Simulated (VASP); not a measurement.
# KSn3Au (P1) in VASP: single point with r2SCAN

Aim: the single point of KSn3Au with r2SCAN.

Program: VASP 6.6.1. These are calculated values, not measurements. Logs are shortened: lines on timing, memory, paths and dates and some standing lists are left out, and cuts for length are marked.

## 1. The cell of the first run

The typed cell holds 5 atoms: a = 4.996 Å, b = 4.818 Å, c = 6.466 Å, α = 68.55°, β = 68.60°, γ = 91.05°.

## 2. Single point, r2SCAN

POSCAR reads:

```
KSn3Au
1.0
   -0.0448072300      4.9954471100      0.0425058000
    4.8175208200     -0.0448072300     -0.0002580900
    2.3866438400      2.4280685300     -5.4976054900
K Au Sn
1 1 3
Direct
    0.0148260000      0.0263050000      0.0111990000
    0.4131440000      0.3568690000      0.2501920000
    0.6015570000      0.6106460000      0.8102130000
    0.2591470000      0.7168830000      0.5173580000
    0.7699180000      0.1840160000      0.5311550000
```

INCAR.step1 reads:

```
SYSTEM = KSn3Au
PREC = Accurate
ENCUT = 550
ISMEAR = 1
SIGMA = 0.0565
LREAL = .FALSE.
LASPH = .TRUE.
NELM = 120
NBANDS = 39
GGA = PE
ALGO = Normal
EDIFF = 1E-5
LWAVE = .TRUE.
LCHARG = .FALSE.
GGA_COMPAT = .FALSE.
```

INCAR.step2 reads:

```
SYSTEM = KSn3Au
PREC = Accurate
ENCUT = 550
EDIFF = 1E-6
ISMEAR = 1
SIGMA = 0.0565
LREAL = .FALSE.
LASPH = .TRUE.
NELM = 120
ALGO = Normal
ISIF = 2
LWAVE = .FALSE.
LCHARG = .FALSE.
METAGGA = R2SCAN
LMIXTAU = .TRUE.
NBANDS = 39
ISTART = 1
GGA_COMPAT = .FALSE.
```

KPOINTS reads:

```
Automatic mesh
0
Gamma
  4 4 3
  0.5 0.5 0.5
```

Potentials or basis: VASP PAW PBE potentials, release 64 (K_sv, Au, Sn_d).

Launch:

```console
$ cat potpaw_PBE.64/K_sv/POTCAR potpaw_PBE.64/Au/POTCAR potpaw_PBE.64/Sn_d/POTCAR > POTCAR
$ cp INCAR.step1 INCAR
$ mpirun -np 1 vasp_std > vasp.out
$ cp INCAR.step2 INCAR
$ mpirun -np 1 vasp_std > vasp.out
```

OUTCAR:

```text
SYSTEM = KSn3Au
   PREC = Accurate
   ENCUT = 550
   EDIFF = 1E-6
   ISMEAR = 1
   LREAL = .FALSE.
   LASPH = .TRUE.
   NELM = 120
   ISIF = 2
   METAGGA = R2SCAN
   ISTART = 1

 ion  position               nearest neighbor table
   1  0.015  0.026  0.011-   4 3.46   5 3.50   3 3.53   2 3.54   5 3.58   2 3.58   3 3.66   3 3.69
                             3 3.70   4 3.72   5 3.75
   2  0.413  0.357  0.250-   3 2.44   4 2.80   4 2.85   5 2.91   5 2.98   1 3.54   1 3.58
   3  0.602  0.611  0.810-   2 2.44   5 2.60   4 2.91   4 3.05   5 3.14   1 3.53   1 3.66   1 3.69
                             1 3.70
   4  0.259  0.717  0.517-   2 2.80   2 2.85   3 2.91   3 3.05   5 3.35   5 3.42   1 3.46   5 3.47
                             5 3.65   1 3.72
   5  0.770  0.184  0.531-   3 2.60   2 2.91   2 2.98   3 3.14   4 3.35   4 3.42   4 3.47   1 3.50
                             1 3.58   4 3.65   1 3.75

  LATTYP: Found a triclinic cell.
 ALAT       =     4.9958288862
 B/A-ratio  =     1.4018582445
 C/A-ratio  =     1.2943740665
 COS(alpha) =     0.0087957615
 COS(beta)  =     0.3649134389
 COS(gamma) =     0.7259061327

  Lattice vectors:

 A1 = (   0.0448072300,  -4.9954471100,  -0.0425058000)
 A2 = (   4.8623280500,  -5.0402543400,  -0.0427638900)
 A3 = (  -2.3866438400,  -2.4280685300,   5.4976054900)

Analysis of symmetry for initial positions (statically):
=====================================================================
 Subroutine PRICEL returns:
 Original cell was already a primitive cell.

 Routine SETGRP: Setting up the symmetry group for a
 triclinic supercell.

 Subroutine GETGRP returns: Found  1 space group operations
 (whereof  1 operations were pure point group operations)
 out of a pool of  2 trial point group operations.

The static configuration has the point symmetry C_1 .

Analysis of symmetry for dynamics (positions and initial velocities):
=====================================================================
 Subroutine PRICEL returns:
 Original cell was already a primitive cell.

 Routine SETGRP: Setting up the symmetry group for a
 triclinic supercell.

 Subroutine GETGRP returns: Found  1 space group operations
 (whereof  1 operations were pure point group operations)
 out of a pool of  2 trial point group operations.

The dynamic configuration has the point symmetry C_1 .

 Subroutine INISYM returns: Found  1 space group operations
 (whereof  1 operations are pure point group operations),
 and found     1 'primitive' translations

----------------------------------------------------------------------------------------

                                     Primitive cell

  volume of cell :     132.7912

  direct lattice vectors                    reciprocal lattice vectors
    -0.044807230  4.995447110  0.042505800     0.001859756  0.199442580  0.088893033
     4.817520820 -0.044807230 -0.000258090     0.207590649  0.001091084  0.090602021
     2.386643840  2.428068530 -5.497605490     0.000004634  0.001541978 -0.181214333

  length of vectors
     4.995828886  4.817729196  6.466471351     0.218363854  0.226503409  0.181220894

  position of ions in fractional coordinates (direct lattice)
     0.014826000  0.026305000  0.011199000
     0.413144000  0.356869000  0.250192000
     0.601557000  0.610646000  0.810213000
     0.259147000  0.716883000  0.517358000
     0.769918000  0.184016000  0.531155000

  ion indices of the primitive-cell ions
   primitive index   ion index
                 1           1
                 2           2
                 3           3
                 4           4
                 5           5

----------------------------------------------------------------------------------------

 KPOINTS: Automatic mesh

Automatic generation of k-mesh.
 Grid dimensions read from file:
 generate k-points for:    4    4    3

 Generating k-lattice:

  Cartesian coordinates                     Fractional coordinates (reciprocal lattice)
     0.000464939  0.049860645  0.022223258     0.250000000 -0.000000000  0.000000000
     0.051897662  0.000272771  0.022650505     0.000000000  0.250000000 -0.000000000
     0.000001545  0.000513993 -0.060404778    -0.000000000  0.000000000  0.333333333

  Length of vectors
     0.054590964  0.056625852  0.060406965

  Shift w.r.t. Gamma in fractional coordinates (k-lattice)
     0.500000000  0.500000000  0.500000000

 Subroutine IBZKPT returns following result:
 ===========================================

 Found     24 irreducible k-points:

 Following reciprocal coordinates:
            Coordinates               Weight
  0.125000  0.125000  0.166667      2.000000
  0.375000  0.125000  0.166667      2.000000
 -0.375000  0.125000  0.166667      2.000000
 -0.125000  0.125000  0.166667      2.000000
  0.125000  0.375000  0.166667      2.000000
  0.375000  0.375000  0.166667      2.000000
[... 16 lines left out ...]
 -0.375000  0.375000  0.500000      2.000000
 -0.125000  0.375000  0.500000      2.000000
   k-points           NKPTS =     24   k-points in BZ     NKDIM =     24   number of bands    NBANDS=     39
   number of dos      NEDOS =    301   number of ions     NIONS =      5
   total plane-waves  NPLWV =  80000
   dimension x,y,z NGX =    40 NGY =   40 NGZ =   50
   dimension x,y,z NGXF=    80 NGYF=   80 NGZF=  100
   ions per type =               1   1   3
   NGX,Y,Z   is equivalent  to a cutoff of  13.31, 13.80, 12.85 a.u.
   NGXF,Y,Z  is equivalent  to a cutoff of  26.62, 27.61, 25.71 a.u.
 SYSTEM =  KSn3Au
   PREC   = accura    normal or accurate (medium, high low for compatibility)
   ISTART =      1    job   : 0-new  1-cont  2-samecut
   ICHARG =      0    charge: 1-file 2-atom 10-const
   ISPIN  =      1    spin polarized calculation?
   LNONCOLLINEAR =      F non collinear calculations
   LSORBIT =      F    spin-orbit coupling
   LASPH  =      T    aspherical Exc in radial PAW
   ENCUT  =  550.0 eV  40.42 Ry    6.36 a.u.   9.55  9.21 12.37*2*pi/ulx,y,z
   NELM   =    120;   NELMIN=  2; NELMDL=  0     # of ELM steps
   EDIFF  = 0.1E-05   stopping-criterion for ELM
   LREAL  =      F    real-space projection
   EDIFFG = 0.1E-04   stopping-criterion for IOM
   NSW    =      0    number of steps for IOM
   IBRION =     -1    ionic relax: 0-MD 1-quasi-New 2-CG
   NFREE  =      0    steps in history (QN), initial steepest desc. (CG)
   ISIF   =      2    stress and relaxation
   ISYM   =      2    0-nonsym 1-usesym 2-fastsym
   POTIM  = 0.5000    time-step for ionic-motion
   TEBEG  =    0.0;   TEEND  =   0.0 temperature during run
   PSTRESS=    0.0 pullay stress
   NELECT =      62.0000    total number of electrons
   NUPDOWN=      -1.0000    fix difference up-down
   EMIN   =  10.00;   EMAX   =-10.00  energy-range for DOS
   EFERMI =   0.00;   METHOD = LEGACY
   ISMEAR =     1;   SIGMA  =   0.06  broadening in eV -4-tet -1-fermi 0-gaus
   EFERMI_NEDOS =   21; number of points for ismear=-14 and -15
   IALGO  =     38    algorithm
   IMIX   =      4    mixing-type and parameters
     AMIX     =   0.40;   BMIX     =  1.00
     AMIX_MAG =   1.60;   BMIX_MAG =  1.00
  volume/ion in A,a.u.               =      26.56       179.22
  Fermi-wavevector in a.u.,A,eV,Ry     =   1.270035  2.400018 21.946044  1.612989
  Thomas-Fermi vector in A             =   2.403044
   LORBIT       =      0    0 simple, 1 ext, 2 COOP (PROOUT), +10 PAW based schemes
   METAGGA = R2SCAN    functional components
   LHFCALC =     F    Hartree Fock is set to
   AEXX    =    0.0000 exact exchange contribution
   IVDW    =     0    specifies the selected vdW correction
   LEPSILON=     F    determine dielectric tensor
   LRPA    =     F    only Hartree local field effects (RPA)
 non-spin polarized calculation
 Methfessel and Paxton  Order N= 1 SIGMA  =   0.06
  energy-cutoff  :      550.00
  volume of cell :      132.79
 maximum number of plane-waves:      3908
 NGX is ok and might be reduce to    40

 number of electron      61.9999996 magnetization

 Free energy of the ion-electron system (eV)
  ---------------------------------------------------
  ext. energy  EPLUGINS =         0.00000000
  ---------------------------------------------------
  free energy    TOTEN  =      -131.21065337 eV

  energy without entropy =     -131.21097876  energy(sigma->0) =     -131.21076183

 E-fermi :   6.3084     XC(G=0): -10.6367

 val. band max:        6.2736528682   @ k =  -0.1250   0.3750   0.1667
 cond. band min:       6.3420960305   @ k =   0.1250   0.3750   0.1667
 fundamental gap:      0.0684431623
 Fermi energy:         6.3084361111

 k-point     1 :       0.1250    0.1250    0.1667
  band No.  band energies     occupation
      1     -25.8331      2.00000
      2     -16.2489      2.00000
      3     -16.0417      2.00000
      4     -16.0355      2.00000
      5     -15.9461      2.00000
      6     -15.9122      2.00000
[... 31 lines left out ...]
     38      12.6082      0.00000
     39      13.0547      0.00000

 k-point     2 :       0.3750    0.1250    0.1667
  band No.  band energies     occupation
      1     -25.8325      2.00000
      2     -16.2506      2.00000
      3     -16.0311      2.00000
      4     -16.0218      2.00000
      5     -15.9527      2.00000
      6     -15.9183      2.00000
[... 31 lines left out ...]
     38      12.0313      0.00000
     39      12.9147      0.00000

 k-point     3 :      -0.3750    0.1250    0.1667
  band No.  band energies     occupation
      1     -25.8325      2.00000
      2     -16.2506      2.00000
      3     -16.0375      2.00000
      4     -16.0193      2.00000
      5     -15.9485      2.00000
      6     -15.9221      2.00000
[... 832 lines left out ...]
 k-point    23 :      -0.3750    0.3750    0.5000
  band No.  band energies     occupation
      1     -25.8318      2.00000
      2     -16.2563      2.00000
      3     -16.0591      2.00000
      4     -16.0279      2.00000
      5     -15.9355      2.00000
      6     -15.9160      2.00000
[... 31 lines left out ...]
     38      12.4737      0.00000
     39      12.6295      0.00000

 k-point    24 :      -0.1250    0.3750    0.5000
  band No.  band energies     occupation
      1     -25.8322      2.00000
      2     -16.2551      2.00000
      3     -16.0602      2.00000
      4     -16.0264      2.00000
      5     -15.9292      2.00000
      6     -15.8969      2.00000
[... 31 lines left out ...]
     38      11.9779      0.00000
     39      12.4951      0.00000

------------------------ aborting loop because EDIFF is reached ----------------------------------------

  FORCE on cell =-STRESS in cart. coord.  units (eV):
  Direction    XX          YY          ZZ          XY          YZ          ZX
  --------------------------------------------------------------------------------------
  -------------------------------------------------------------------------------------
  Total        4.4463916      1.5899040      9.3041752      0.8888873     -0.7163986      2.9010165
  in kB       53.6474527     19.1828127    112.2585106     10.7247731     -8.6436291     35.0018981
  external PRESSURE =      61.6962587 kB  Pullay stress =       0.0000000 kB

 VOLUME and BASIS-vectors are now :
 -----------------------------------------------------------------------------
  energy-cutoff  :      550.00
  volume of cell :      132.79
      direct lattice vectors                 reciprocal lattice vectors
    -0.044807230  4.995447110  0.042505800     0.001859756  0.199442580  0.088893033
     4.817520820 -0.044807230 -0.000258090     0.207590649  0.001091084  0.090602021
     2.386643840  2.428068530 -5.497605490     0.000004634  0.001541978 -0.181214333

 POSITION                                       TOTAL-FORCE (eV/Angst)
 -----------------------------------------------------------------------------------
      0.15279      0.10008     -0.06094        -0.382150     -0.016150     -0.232272
      2.29783      2.65533     -1.35799        -0.206169      0.072560     -2.617064
      4.84854      4.94494     -4.42882        -1.546374      0.027594      0.413629
      4.67674      2.51861     -2.83340         0.108027     -0.105309      0.567027
      2.11968      5.12752     -2.88740         2.026667      0.021305      1.868681
 -----------------------------------------------------------------------------------
    total drift:                               -0.000538      0.000118      0.000040

  FREE ENERGIE OF THE ION-ELECTRON SYSTEM (eV)
  ---------------------------------------------------
  free  energy   TOTEN  =      -131.2106533657 eV

  energy  without entropy=     -131.2109787576  energy(sigma->0) =     -131.21076183
```

Wall time 9.3 min (1 thread of Intel Xeon 8481C, shared host); peak memory 0.37 GiB.

Results:

| Quantity | Value |
| --- | --- |
| Free energy | -131.2107 eV |
| Pressure | 6.2 GPa |
| Largest force | 2.757 eV/Å |
| Band gap on the k mesh | zero (bands 31 and 32 overlap by 0.78 eV) |

Forces on the atoms (eV/Å):
```
K   -0.382 -0.016 -0.232
Au  -0.206  0.073 -2.617
Sn  -1.546  0.028  0.414
Sn   0.108 -0.105  0.567
Sn   2.027  0.021  1.869
```

Caveat: the k points lie up to 0.38 Å⁻¹ apart, too coarse for converged energies and pressures of a metal; the PAW data sets were made with another functional, which shifts forces and pressure a little; spin-orbit coupling is left out, which moves the levels of the heavy elements.

The gap in the log of VASP goes by the Fermi energy; the results here count the filled bands.